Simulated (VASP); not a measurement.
Input of a VASP 6.6.1 run:

INCAR

```
SYSTEM = GaAs
ALGO = Normal
EDIFF = 1E-6
ENCUT = 500
GGA = PE
GGA_COMPAT = .FALSE.
ISIF = 2
ISMEAR = 0
LASPH = .TRUE.
LCHARG = .FALSE.
LREAL = .FALSE.
LWAVE = .FALSE.
NBANDS = 16
NELM = 120
PREC = Accurate
SIGMA = 0.01
```

The input KPOINTS:

```
k-points
0
G
  6 6 6
  0 0 0
```

File POSCAR:

```
GaAs
1.0
    0.0000000000      2.8330850947      2.8330850947
    2.8330850947      0.0000000000      2.8330850947
    2.8330850947      2.8330850947      0.0000000000
Ga As
1 1
Direct
    0.0000000000      0.0000000000      0.0000000000
    0.2500000000      0.2500000000      0.2500000000
```

Potentials or basis: VASP PAW PBE potentials, release 64 (Ga_d, As).

Launch:

```sh
$ cat potpaw_PBE.64/Ga_d/POTCAR potpaw_PBE.64/As/POTCAR > POTCAR
$ mpirun -np 1 vasp_std > vasp.out
```

Q: What does it give for the band gap on the k mesh?

A: 0.47 eV, direct.

Q: Estimate the pressure.

A: 2.9 GPa.

A hybrid or GW would open this gap; PBE tends to underestimate it.

Cost: the PBE single point behind this (2 atoms in its input) took 16 s of wall time on one MPI rank of Intel Xeon 6975P-C. The host was shared with other jobs, which can slow a run.
